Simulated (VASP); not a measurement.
# Na2ZrS2 (I4/mmm) in VASP: further runs

Runs on Na2ZrS2. Level: PBE. Tasks: single point, relaxation of cell and atoms.

Everything below comes from runs of VASP 6.6.1. Logs are shortened: lines on timing, memory, paths and dates and some standing lists are left out, and cuts for length are marked.

### Step 1. The cell of the first run

It takes space group I4/mmm (No. 139, tetragonal). Conventional cell: a = 4.866 Å, b = 4.866 Å, c = 8.157 Å, α = 90.00°, β = 90.00°, γ = 90.00°. Within 3.0 Å of Na (site symmetry 4mm) lie 1 Na at 2.30 Å and 4 S at 2.59 Å and 1 Zr at 2.93 Å. Within 3.9 Å of Zr (site symmetry 4/mmm) lie 10 Na at 2.93 to 3.63 Å and 8 S at 3.17 Å. Within 3.5 Å of S (site symmetry -4m2) lie 4 Na at 2.59 Å and 4 Zr at 3.17 Å and 4 S at 3.44 Å.

The cell was generated, and may not be a known phase.

### Step 2. Single point, PBE

The input, INCAR:

```
  ALGO = Normal
  EDIFF = 1E-6
  ENCUT = 520
  GGA = PE
  ISIF = 2
  ISMEAR = 0
  LASPH = True
  LCHARG = False
  LREAL = False
  LWAVE = False
  NBANDS = 27
  NELM = 60
  PREC = Accurate
  SIGMA = 0.1
```

The input, KPOINTS:

```
k-points
0
Gamma
  6 6 6
```

The input, POSCAR:

```
Na2ZrS2
1.0
   -2.4332156898      2.4332156898      4.0786284334
    2.4332156898     -2.4332156898      4.0786284334
    2.4332156898      2.4332156898     -4.0786284334
Na Zr S
2 1 2
Direct
    0.3587832040      0.3587832040      0.0000000000
    0.6412167960      0.6412167960      0.0000000000
    0.0000000000      0.0000000000      0.0000000000
    0.7500000000      0.2500000000      0.5000000000
    0.2500000000      0.7500000000      0.5000000000
```

Potentials or basis: VASP PAW PBE potentials, release 64 (Na_pv, Zr_sv, S).

Launch:

```console
$ cat potpaw_PBE.64/Na_pv/POTCAR potpaw_PBE.64/Zr_sv/POTCAR potpaw_PBE.64/S/POTCAR > POTCAR
$ mpirun -np 1 vasp_std > vasp.out
```

OUTCAR:

```text
EDIFF = 1E-6
   ENCUT = 520
   GGA = PE
   ISIF = 2
   ISMEAR = 0
   LASPH = True
   LREAL = False
   NELM = 60
   PREC = Accurate

 ion  position               nearest neighbor table
   1  0.359  0.359  0.000-   2 2.30   4 2.59   5 2.59   5 2.59   4 2.59   3 2.93
   2  0.641  0.641  0.000-   1 2.30   4 2.59   5 2.59   4 2.59   5 2.59   3 2.93
   3  0.000  0.000  0.000-   1 2.93   2 2.93   4 3.17   5 3.17   4 3.17   5 3.17   4 3.17   5 3.17
                             4 3.17   5 3.17
   4  0.750  0.250  0.500-   1 2.59   2 2.59   1 2.59   2 2.59   3 3.17   3 3.17   3 3.17   3 3.17

   5  0.250  0.750  0.500-   1 2.59   2 2.59   1 2.59   2 2.59   3 3.17   3 3.17   3 3.17   3 3.17

  LATTYP: Found a body centered tetragonal cell.
 ALAT       =     4.8664313796
 C/A-ratio  =     1.6762297114

  Lattice vectors:

 A1 = (  -2.4332156898,   2.4332156898,   4.0786284334)
 A2 = (   2.4332156898,  -2.4332156898,   4.0786284334)
 A3 = (   2.4332156898,   2.4332156898,  -4.0786284334)

Analysis of symmetry for initial positions (statically):
=====================================================================
 Subroutine PRICEL returns:
 Original cell was already a primitive cell.

 Routine SETGRP: Setting up the symmetry group for a
 body centered tetragonal supercell.

 Subroutine GETGRP returns: Found 16 space group operations
 (whereof 16 operations were pure point group operations)
 out of a pool of 16 trial point group operations.

The static configuration has the point symmetry D_4h.

Analysis of symmetry for dynamics (positions and initial velocities):
=====================================================================
 Subroutine PRICEL returns:
 Original cell was already a primitive cell.

 Routine SETGRP: Setting up the symmetry group for a
 body centered tetragonal supercell.

 Subroutine GETGRP returns: Found 16 space group operations
 (whereof 16 operations were pure point group operations)
 out of a pool of 16 trial point group operations.

The dynamic configuration has the point symmetry D_4h.

 Subroutine INISYM returns: Found 16 space group operations
 (whereof 16 operations are pure point group operations),
 and found     1 'primitive' translations

----------------------------------------------------------------------------------------

                                     Primitive cell

  volume of cell :      96.5907

  direct lattice vectors                    reciprocal lattice vectors
[... 89 lines left out ...]
   LSORBIT =      F    spin-orbit coupling
   LASPH  =      T    aspherical Exc in radial PAW
   ENCUT  =  520.0 eV  38.22 Ry    6.18 a.u.   9.92  9.92  9.92*2*pi/ulx,y,z
   NELM   =     60;   NELMIN=  2; NELMDL= -5     # of ELM steps
   EDIFF  = 0.1E-05   stopping-criterion for ELM
   LREAL  =      F    real-space projection
[... 7 lines left out ...]
   TEBEG  =    0.0;   TEEND  =   0.0 temperature during run
   PSTRESS=    0.0 pullay stress
   NELECT =      38.0000    total number of electrons
   NUPDOWN=      -1.0000    fix difference up-down
   EMIN   =  10.00;   EMAX   =-10.00  energy-range for DOS
   EFERMI =   0.00;   METHOD = LEGACY
   ISMEAR =     0;   SIGMA  =   0.10  broadening in eV -4-tet -1-fermi 0-gaus
   EFERMI_NEDOS =   21; number of points for ismear=-14 and -15
   IALGO  =     38    algorithm
   IMIX   =      4    mixing-type and parameters
     AMIX     =   0.40;   BMIX     =  1.00
     AMIX_MAG =   1.60;   BMIX_MAG =  1.00
  volume/ion in A,a.u.               =      19.32       130.37
  Fermi-wavevector in a.u.,A,eV,Ry     =   1.199566  2.266852 19.578229  1.438959
  Thomas-Fermi vector in A             =   2.335426
   LORBIT       =      0    0 simple, 1 ext, 2 COOP (PROOUT), +10 PAW based schemes
   GGA     = PE    functional components
   LHFCALC =     F    Hartree Fock is set to
   AEXX    =    0.0000 exact exchange contribution
   IVDW    =     0    specifies the selected vdW correction
   LEPSILON=     F    determine dielectric tensor
   LRPA    =     F    only Hartree local field effects (RPA)
 non-spin polarized calculation
 Gauss-broadening in eV      SIGMA  =   0.10
  energy-cutoff  :      520.00
  volume of cell :       96.59
 maximum number of plane-waves:      2620
   NGX = 19   NGY = 19   NGZ = 19

 number of electron      38.0000003 magnetization

 Free energy of the ion-electron system (eV)
  ---------------------------------------------------
  ext. energy  EPLUGINS =         0.00000000
  ---------------------------------------------------
  free energy    TOTEN  =       -20.61846668 eV

  energy without entropy =      -20.59410318  energy(sigma->0) =      -20.60628493

 E-fermi :   5.8441     XC(G=0):  -9.7958

 val. band max:        5.8399713859   @ k =   0.0000   0.0000   0.0000
 cond. band min:       5.8590767979   @ k =  -0.3333   0.3333   0.0000
 fundamental gap:      0.0191054120
 Fermi energy:         5.8440841843

 k-point     1 :       0.0000    0.0000    0.0000
  band No.  band energies     occupation
      1     -44.5411      2.00000
      2     -22.5707      2.00000
      3     -22.4842      2.00000
      4     -22.4842      2.00000
      5     -19.0649      2.00000
      6     -18.6243      2.00000
[... 709 lines left out ...]
     26      10.0544      0.00000
     27      10.5611      0.00000

 [... further k-points ...]

------------------------ aborting loop because EDIFF is reached ----------------------------------------

  FORCE on cell =-STRESS in cart. coord.  units (eV):
  Direction    XX          YY          ZZ          XY          YZ          ZX
  --------------------------------------------------------------------------------------
  -------------------------------------------------------------------------------------
  Total        0.1545866      0.1545866      0.0350768      0.0000000     -0.0000000     -0.0000000
  in kB        2.5641714      2.5641714      0.5818295      0.0000000     -0.0000000     -0.0000000
  external PRESSURE =       1.9033908 kB  Pullay stress =       0.0000000 kB

 VOLUME and BASIS-vectors are now :
 -----------------------------------------------------------------------------
  energy-cutoff  :      520.00
  volume of cell :       96.59
      direct lattice vectors                 reciprocal lattice vectors
    -2.433215690  2.433215690  4.078628433     0.000000000  0.205489387  0.122590231
     2.433215690 -2.433215690  4.078628433     0.205489387  0.000000000  0.122590231
     2.433215690  2.433215690 -4.078628433     0.205489387  0.205489387  0.000000000

 POSITION                                       TOTAL-FORCE (eV/Angst)
 -----------------------------------------------------------------------------------
      0.00000      0.00000      2.92669        -0.000000     -0.000000     -0.000202
      0.00000      0.00000      5.23057         0.000000     -0.000000      0.000202
      0.00000      0.00000      0.00000         0.000000      0.000000      0.000000
      0.00000      2.43322      2.03931         0.000000      0.000000      0.000000
      2.43322      0.00000      2.03931         0.000000      0.000000      0.000000
 -----------------------------------------------------------------------------------
    total drift:                                0.000000      0.000000     -0.000000

  FREE ENERGIE OF THE ION-ELECTRON SYSTEM (eV)
  ---------------------------------------------------
  free  energy   TOTEN  =       -20.6184666799 eV

  energy  without entropy=      -20.5941031849  energy(sigma->0) =      -20.60628493
```

OSZICAR:

```text
N       E                     dE             d eps       ncg     rms          rms(c)
DAV:   1     0.390258092374E+03    0.39026E+03   -0.19123E+04  1620   0.153E+03
DAV:   2     0.144759553005E+02   -0.37578E+03   -0.36376E+03  1701   0.410E+02
DAV:   3    -0.213483420257E+02   -0.35824E+02   -0.35014E+02  2020   0.126E+02
DAV:   4    -0.234647710608E+02   -0.21164E+01   -0.20964E+01  2696   0.258E+01
DAV:   5    -0.235234571568E+02   -0.58686E-01   -0.58530E-01  2173   0.373E+00    0.934E+00
DAV:   6    -0.206497020629E+02    0.28738E+01   -0.10230E+01  1825   0.120E+01    0.453E+00
DAV:   7    -0.206418344519E+02    0.78676E-02   -0.57977E-01  2322   0.377E+00    0.325E+00
DAV:   8    -0.206184969862E+02    0.23337E-01   -0.89659E-02  2177   0.172E+00    0.585E-01
DAV:   9    -0.206184616289E+02    0.35357E-04   -0.40440E-03  2064   0.335E-01    0.238E-01
DAV:  10    -0.206184681247E+02   -0.64957E-05   -0.11237E-03  2331   0.267E-01    0.115E-01
DAV:  11    -0.206184675712E+02    0.55346E-06   -0.13491E-04  2171   0.683E-02    0.318E-02
DAV:  12    -0.206184678700E+02   -0.29877E-06   -0.24525E-05  1878   0.196E-02    0.623E-03
DAV:  13    -0.206184667394E+02    0.11306E-05   -0.39992E-06  1336   0.101E-02    0.232E-03
DAV:  14    -0.206184666799E+02    0.59503E-07   -0.39407E-07   951   0.441E-03
   1 F= -.20618467E+02 E0= -.20606285E+02  d E =-.243635E-01
```

Wall time 42 s (1 thread of AMD EPYC 9R45 (Zen 5), shared host); peak memory 0.24 GiB.

What came out:

```
Free energy            : -20.6185 eV
Pressure               : 0.2 GPa
Band gap on the k mesh : zero (bands 19 and 20 overlap by 0.11 eV)
```

Stress tensor (GPa, compression positive):
```
0.26 0.00 0.00
0.00 0.26 0.00
0.00 0.00 0.06
```

[end of part 1 of 2]

The gap in the log of VASP goes by the Fermi energy; the results here count the filled bands.